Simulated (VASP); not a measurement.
# Mo2S4I in VASP: relaxation of the atoms with PBE+D4

Aim: the relaxation of the atoms of Mo2S4I with PBE+D4.

Everything below comes from runs of VASP 6.6.1. Logs are shortened: lines on timing, memory, paths and dates and some standing lists are left out, and cuts for length are marked.

**1. The cell of the first run**

The cell holds a slab with vacuum, 14 atoms: a = 6.326 Å, b = 6.326 Å, c = 23.767 Å, α = 90.00°, β = 90.00°, γ = 120.00°.

**2. Relaxation of the atoms, PBE+D4**

The input, INCAR:

```
SYSTEM = Mo2S4I
PREC     = Accurate       ! precision mode
ENCUT    = 520            ! plane-wave cutoff, eV
EDIFF    = 1E-6           ! SCF threshold, eV
ISMEAR   = -1             ! smearing method
SIGMA    = 0.05           ! smearing width, eV
LREAL    = .FALSE.        ! projectors in reciprocal space
LASPH    = .TRUE.         ! aspherical terms in the spheres
NELM     = 80             ! most SCF steps
ALGO     = Normal         ! electronic algorithm
ISIF     = 2              ! what is computed and relaxed
LWAVE    = .FALSE.        ! write WAVECAR
LCHARG   = .FALSE.        ! write CHGCAR
LDIPOL   = .TRUE.       
IDIPOL   = 3            
DIPOL    = 0.5 0.5 0.430
GGA      = PE             ! functional
IVDW     = 13             ! dispersion correction
IBRION   = 2              ! ionic algorithm
NSW      = 60             ! ionic steps
EDIFFG   = -0.02          ! ionic threshold
KPAR     = 4
```

The input, KPOINTS:

```
Automatic mesh
0
G
  5 5 1
  0 0 0
```

The input, POSCAR:

```
Mo2S4I
1.0
    6.3260014271      0.0000000000      0.0000000000
   -3.1630007137      5.4784779403      0.0000000000
    0.0000000000      0.0000000000     23.7674933650
S Mo I
8 4 2
Selective dynamics
Direct
    0.6666666667      0.3333333333      0.3365941825  F F F
    0.6666666667      0.8333333333      0.3365941825  F F F
    0.1666666667      0.3333333333      0.3365941825  F F F
    0.1666666667      0.8333333333      0.3365941825  F F F
    0.6666666667      0.3333333333      0.4629639818  T T T
    0.6666666667      0.8333333333      0.4629639818  T T T
    0.1666666667      0.3333333333      0.4629639818  T T T
    0.1666666667      0.8333333333      0.4629639818  T T T
    0.3333333333      0.1666666667      0.3997919639  T T T
    0.3333333333      0.6666666667      0.3997919639  T T T
    0.8333333333      0.1666666667      0.3997919639  T T T
    0.8333333333      0.6666666667      0.3997919639  T T T
    0.5000000000      0.5000000000      0.5521614401  T T T
    0.5000000000      0.5000000000      0.6684547302  T T T
```

Potentials or basis: VASP PAW PBE potentials, release 64 (S, Mo_sv, I).

The run is started by

```bash
cat potpaw_PBE.64/S/POTCAR potpaw_PBE.64/Mo_sv/POTCAR potpaw_PBE.64/I/POTCAR > POTCAR
mpirun -np 4 vasp_std > vasp.out
```

OUTCAR:

```text
SYSTEM = Mo2S4I
   PREC = Accurate
   ENCUT = 520
   EDIFF = 1E-6
   ISMEAR = -1
   LREAL = .FALSE.
   LASPH = .TRUE.
   NELM = 80
   ISIF = 2
   GGA = PE
   IVDW = 13
   IBRION = 2
   NSW = 60
   EDIFFG = -0.02

 ion  position               nearest neighbor table
   1  0.667  0.333  0.337-  11 2.36   9 2.36  12 2.36
   2  0.667  0.833  0.337-  12 2.36  10 2.36  11 2.36
   3  0.167  0.333  0.337-   9 2.36  11 2.36  10 2.36
   4  0.167  0.833  0.337-  10 2.36  12 2.36   9 2.36
   5  0.667  0.333  0.463-  11 2.36   9 2.36  12 2.36  13 2.80
   6  0.667  0.833  0.463-  12 2.36  10 2.36  11 2.36  13 2.80
   7  0.167  0.333  0.463-   9 2.36  11 2.36  10 2.36  13 2.80
   8  0.167  0.833  0.463-  10 2.36  12 2.36   9 2.36
   9  0.333  0.167  0.400-   7 2.36   5 2.36   8 2.36   3 2.36   1 2.36   4 2.36  12 3.16  12 3.16
                            11 3.16  11 3.16  10 3.16  10 3.16
  10  0.333  0.667  0.400-   8 2.36   6 2.36   7 2.36   4 2.36   2 2.36   3 2.36  11 3.16  11 3.16
                            12 3.16  12 3.16   9 3.16   9 3.16
  11  0.833  0.167  0.400-   5 2.36   7 2.36   6 2.36   1 2.36   3 2.36   2 2.36  10 3.16  10 3.16
                             9 3.16   9 3.16  12 3.16  12 3.16
  12  0.833  0.667  0.400-   6 2.36   8 2.36   5 2.36   2 2.36   4 2.36   1 2.36   9 3.16   9 3.16
                            10 3.16  10 3.16  11 3.16  11 3.16
  13  0.500  0.500  0.552-  14 2.76   7 2.80   6 2.80   5 2.80
  14  0.500  0.500  0.668-  13 2.76

  LATTYP: Found a hexagonal cell.
 ALAT       =     6.3260014271
 C/A-ratio  =     3.7571116034

  Lattice vectors:

 A1 = (   6.3260014271,   0.0000000000,   0.0000000000)
 A2 = (  -3.1630007137,   5.4784779403,   0.0000000000)
 A3 = (   0.0000000000,   0.0000000000,  23.7674933650)

Analysis of symmetry for initial positions (statically):
=====================================================================
 Subroutine PRICEL returns:
 Original cell was already a primitive cell.

 Routine SETGRP: Setting up the symmetry group for a
 hexagonal supercell.

 Subroutine GETGRP returns: Found  6 space group operations
 (whereof  2 operations were pure point group operations)
 out of a pool of 24 trial point group operations.

The static configuration has the point symmetry C_1h.
 The point group associated with its full space group is C_3v.

Analysis of symmetry for dynamics (positions and initial velocities):
=====================================================================
 Subroutine PRICEL returns:
 Original cell was already a primitive cell.

 Routine SETGRP: Setting up the symmetry group for a
 hexagonal supercell.

 Subroutine GETGRP returns: Found  6 space group operations
 (whereof  2 operations were pure point group operations)
 out of a pool of 24 trial point group operations.

The dynamic configuration has the point symmetry C_1h.
 The point group associated with its full space group is C_3v.

Analysis of constrained symmetry for selective dynamics:
=====================================================================
 Subroutine PRICEL returns:
 Original cell was already a primitive cell.

 Routine SETGRP: Setting up the symmetry group for a
 hexagonal supercell.

 Subroutine GETGRP returns: Found  6 space group operations
 (whereof  2 operations were pure point group operations)
 out of a pool of 24 trial point group operations.

The constrained configuration has the point symmetry C_1h.
 The point group associated with its full space group is C_3v.

 Subroutine INISYM returns: Found  6 space group operations
 (whereof  2 operations are pure point group operations),
 and found     1 'primitive' translations

----------------------------------------------------------------------------------------

                                     Primitive cell

  volume of cell :     823.7067

  direct lattice vectors                    reciprocal lattice vectors
     6.326001427  0.000000000  0.000000000     0.158077739  0.091266225  0.000000000
    -3.163000714  5.478477940  0.000000000     0.000000000  0.182532450  0.000000000
     0.000000000  0.000000000 23.767493365     0.000000000  0.000000000  0.042074273

  length of vectors
     6.326001427  6.326001427 23.767493365     0.182532450  0.182532450  0.042074273

  position of ions in fractional coordinates (direct lattice)
     0.666666667  0.333333333  0.336594183
     0.666666667  0.833333333  0.336594183
     0.166666667  0.333333333  0.336594183
     0.166666667  0.833333333  0.336594183
     0.666666667  0.333333333  0.462963982
     0.666666667  0.833333333  0.462963982
     0.166666667  0.333333333  0.462963982
     0.166666667  0.833333333  0.462963982
     0.333333333  0.166666667  0.399791964
     0.333333333  0.666666667  0.399791964
     0.833333333  0.166666667  0.399791964
     0.833333333  0.666666667  0.399791964
     0.500000000  0.500000000  0.552161440
     0.500000000  0.500000000  0.668454730

  ion indices of the primitive-cell ions
   primitive index   ion index
                 1           1
                 2           2
                 3           3
                 4           4
                 5           5
                 6           6
                 7           7
                 8           8
                 9           9
                10          10
                11          11
                12          12
                13          13
                14          14

----------------------------------------------------------------------------------------

 KPOINTS: Automatic mesh

Automatic generation of k-mesh.
 Grid dimensions read from file:
 generate k-points for:    5    5    1

 Generating k-lattice:

  Cartesian coordinates                     Fractional coordinates (reciprocal lattice)
     0.031615548  0.018253245  0.000000000     0.200000000  0.000000000  0.000000000
     0.000000000  0.036506490  0.000000000     0.000000000  0.200000000  0.000000000
     0.000000000  0.000000000  0.042074273     0.000000000  0.000000000  1.000000000

  Length of vectors
     0.036506490  0.036506490  0.042074273

  Shift w.r.t. Gamma in fractional coordinates (k-lattice)
     0.000000000  0.000000000  0.000000000

 Subroutine IBZKPT returns following result:
 ===========================================

 Found      5 irreducible k-points:

 Following reciprocal coordinates:
            Coordinates               Weight
  0.000000  0.000000  0.000000      1.000000
  0.200000  0.000000  0.000000      6.000000
  0.400000  0.000000  0.000000      6.000000
  0.200000  0.200000  0.000000      6.000000
  0.400000  0.200000  0.000000      6.000000
   k-points           NKPTS =      5   k-points in BZ     NKDIM =      5   number of bands    NBANDS=     70
   number of dos      NEDOS =    301   number of ions     NIONS =     14
   total plane-waves  NPLWV = 414720
   dimension x,y,z NGX =    48 NGY =   48 NGZ =  180
   dimension x,y,z NGXF=    96 NGYF=   96 NGZF=  360
   ions per type =               8   4   2
   NGX,Y,Z   is equivalent  to a cutoff of  12.61, 12.61, 12.59 a.u.
   NGXF,Y,Z  is equivalent  to a cutoff of  25.23, 25.23, 25.18 a.u.
 SYSTEM =  Mo2S4I
   PREC   = accura    normal or accurate (medium, high low for compatibility)
   ISTART =      0    job   : 0-new  1-cont  2-samecut
   ICHARG =      2    charge: 1-file 2-atom 10-const
   ISPIN  =      1    spin polarized calculation?
   LNONCOLLINEAR =      F non collinear calculations
   LSORBIT =      F    spin-orbit coupling
   LASPH  =      T    aspherical Exc in radial PAW
   ENCUT  =  520.0 eV  38.22 Ry    6.18 a.u.  11.76 11.76 44.19*2*pi/ulx,y,z
   NELM   =     80;   NELMIN=  2; NELMDL= -5     # of ELM steps
   EDIFF  = 0.1E-05   stopping-criterion for ELM
   LREAL  =      F    real-space projection
   EDIFFG = -.2E-01   stopping-criterion for IOM
   NSW    =     60    number of steps for IOM
   IBRION =      2    ionic relax: 0-MD 1-quasi-New 2-CG
   NFREE  =      1    steps in history (QN), initial steepest desc. (CG)
   ISIF   =      2    stress and relaxation
   ISYM   =      2    0-nonsym 1-usesym 2-fastsym
   POTIM  = 0.5000    time-step for ionic-motion
   TEBEG  =    0.0;   TEEND  =   0.0 temperature during run
   PSTRESS=    0.0 pullay stress
   NELECT =     118.0000    total number of electrons
   NUPDOWN=      -1.0000    fix difference up-down
   EMIN   =  10.00;   EMAX   =-10.00  energy-range for DOS
   EFERMI =   0.00;   METHOD = LEGACY
   ISMEAR =    -1;   SIGMA  =   0.05  broadening in eV -4-tet -1-fermi 0-gaus
   EFERMI_NEDOS =   21; number of points for ismear=-14 and -15
   IALGO  =     38    algorithm
   IMIX   =      4    mixing-type and parameters
     AMIX     =   0.40;   BMIX     =  1.00
     AMIX_MAG =   1.60;   BMIX_MAG =  1.00
  volume/ion in A,a.u.               =      58.84       397.05
  Fermi-wavevector in a.u.,A,eV,Ry     =   0.856600  1.618739  9.983455  0.733763
  Thomas-Fermi vector in A             =   1.973526
   LORBIT       =      0    0 simple, 1 ext, 2 COOP (PROOUT), +10 PAW based schemes
   GGA     = PE    functional components
   LHFCALC =     F    Hartree Fock is set to
   AEXX    =    0.0000 exact exchange contribution
   IVDW    =    13    specifies the selected vdW correction
   LEPSILON=     F    determine dielectric tensor
   LRPA    =     F    only Hartree local field effects (RPA)
 conjugate gradient relaxation of ions
 non-spin polarized calculation
  energy-cutoff  :      520.00
  volume of cell :      823.71
 maximum number of plane-waves:     22223
 NGX is ok and might be reduce to    48
   NGX = 23   NGY = 23   NGZ = 89

 dipolmoment           0.000000      0.000000     -0.115340 electrons x Angstroem

--------------------------------------- Ionic step        1  -------------------------------------------

 number of electron     118.0000003 magnetization

 Free energy of the ion-electron system (eV)
  ---------------------------------------------------
  ext. energy  EPLUGINS =         0.00000000
  ---------------------------------------------------
  free energy    TOTEN  =       -88.47244535 eV

  energy without entropy =      -88.47239586  energy(sigma->0) =      -88.47242060

------------------------ aborting loop because EDIFF is reached ----------------------------------------

  DFT-D4 for vdW energy calculation

  Edisp (eV):   -4.75974
[... 141 lines left out ...]
  FREE ENERGIE OF THE ION-ELECTRON SYSTEM (eV)
  ---------------------------------------------------
  free  energy   TOTEN  =       -93.6468928242 eV

  energy  without entropy=      -93.6468916804  energy(sigma->0) =      -93.64689225

 vacuum level on the upper side and lower side of the slab       (xc-potential included)         0.018        -0.140

[... ionic steps 4 to 30 ...]

--------------------------------------- Ionic step       31  -------------------------------------------

 number of electron     118.0000000 magnetization

------------------------ aborting loop because EDIFF is reached ----------------------------------------
[... 99 lines left out ...]
--------------------------------------- Ionic step       33  -------------------------------------------

 number of electron     118.0000000 magnetization

 dipolmoment           0.000000      0.000000      0.048311 electrons x Angstroem

 Free energy of the ion-electron system (eV)
  ---------------------------------------------------
  ext. energy  EPLUGINS =         0.00000000
  ---------------------------------------------------
  free energy    TOTEN  =       -90.07992126 eV

  energy without entropy =      -90.07992008  energy(sigma->0) =      -90.07992067

 E-fermi :  -1.0078     XC(G=0):  -4.3172

 val. band max:       -1.7437520420   @ k =   0.0000   0.0000   0.0000
 cond. band min:      -0.3321642275   @ k =   0.4000   0.2000   0.0000
 fundamental gap:      1.4115878145
 Fermi energy:        -1.0078130262

 k-point     1 :       0.0000    0.0000    0.0000
  band No.  band energies     occupation
      1     -62.7595      2.00000
      2     -62.7242      2.00000
      3     -62.7124      2.00000
      4     -62.7124      2.00000
      5     -37.0830      2.00000
      6     -37.0830      2.00000
[... 354 lines left out ...]
     69       0.9260      0.00000
     70       1.0879      0.00000

------------------------ aborting loop because EDIFF is reached ----------------------------------------

 vacuum level on the upper side and lower side of the slab       (xc-potential included)        -0.065        -0.280

  DFT-D4 for vdW energy calculation

  Edisp (eV):   -4.48500

  FORCE on cell =-STRESS in cart. coord.  units (eV):
  Direction    XX          YY          ZZ          XY          YZ          ZX
  --------------------------------------------------------------------------------------
  -------------------------------------------------------------------------------------
  Total      -1.36550    -1.36550     0.09594     0.00000    -0.00000     0.00000
  in kB      -2.65602    -2.65602     0.18661     0.00000    -0.00000     0.00000
  external pressure =       -1.71 kB  Pullay stress =        0.00 kB
[... 29 lines left out ...]
  FREE ENERGIE OF THE ION-ELECTRON SYSTEM (eV)
  ---------------------------------------------------
  free  energy   TOTEN  =       -94.5649251808 eV

  energy  without entropy=      -94.5649239998  energy(sigma->0) =      -94.56492459

 reached required accuracy - stopping structural energy minimisation

 vacuum level on the upper side and lower side of the slab         4.058         3.839
```

Run time: 2.1 h. Hardware: 4 MPI ranks of Intel Xeon Platinum 8259CL at 2.50GHz (Skylake/Cascade Lake), shared host; peak memory 1.1 GiB.

What came out:

| Property | Result |
| --- | --- |
| Free energy | -94.5649 eV |
| Energy gained by relaxing | 95.2 meV/atom |
| Ionic steps | 33 |
| Band gap on the k mesh | 1.41 eV (least direct gap 1.46 eV) |
| Dispersion energy per atom | -0.320 eV |

Step by step:
```csv
step,energy change (eV),largest force on free atoms (eV/Å),pressure (GPa)
1,0.0000,3.2993,2.29
2,-0.4059,1.5396,1.89
3,-0.4147,1.9131,1.86
4,-0.6717,1.8254,1.50
5,-0.7398,1.7576,1.25
6,-0.9011,1.0993,0.78
7,-1.0323,1.0032,-0.26
8,-1.0345,0.9008,-0.16
9,-1.1106,0.7563,-0.23
10,-1.2131,0.9510,-0.37
11,-1.2852,0.3927,-0.26
12,-1.2902,0.3013,-0.21
13,-1.3056,0.2376,-0.17
14,-1.3105,0.3776,-0.10
15,-1.3191,0.1432,0.00
16,-1.3196,0.1848,0.04
17,-1.3225,0.1652,0.02
18,-1.3244,0.1321,-0.01
19,-1.3264,0.1138,-0.08
20,-1.3266,0.1128,-0.10
21,-1.3274,0.0649,-0.13
22,-1.3275,0.0795,-0.15
23,-1.3282,0.0972,-0.17
24,-1.3286,0.1301,-0.21
25,-1.3295,0.0889,-0.20
26,-1.3305,0.0953,-0.19
27,-1.3312,0.0925,-0.17
28,-1.3315,0.0879,-0.15
29,-1.3323,0.0543,-0.15
30,-1.3325,0.0348,-0.16
31,-1.3326,0.0204,-0.16
32,-1.3327,0.0228,-0.16
33,-1.3327,0.0133,-0.17
```

Final structure:
```
CELL_PARAMETERS angstrom
6.32600 0.00000 0.00000
-3.16300 5.47848 0.00000
0.00000 0.00000 23.76749
ATOMIC_POSITIONS crystal
S 0.66667 0.33333 0.33659
S 0.66667 0.83333 0.33659
S 0.16667 0.33333 0.33659
S 0.16667 0.83333 0.33659
S 0.66643 0.33357 0.46790
S 0.66643 0.83286 0.46790
S 0.16714 0.33357 0.46790
S 0.16667 0.83333 0.46821
Mo 0.33324 0.16649 0.40226
Mo 0.33324 0.66676 0.40226
Mo 0.83333 0.16667 0.40236
Mo 0.83351 0.66676 0.40226
I 0.50000 0.50000 0.59513
I 0.50000 0.50000 0.70867
```

Levels at points of the mesh, in eV from the valence-band top:
```
           k point  band 55  band 56  band 57  band 58  band 59  band 60  band 61  band 62  band 63  band 64
(0.00, 0.00, 0.00)    -0.83    -0.82    -0.21     0.00     0.00     1.83     2.14     2.14     2.15     2.64
```

Caveat: spin-orbit coupling is left out, which moves the levels of the heavy elements.
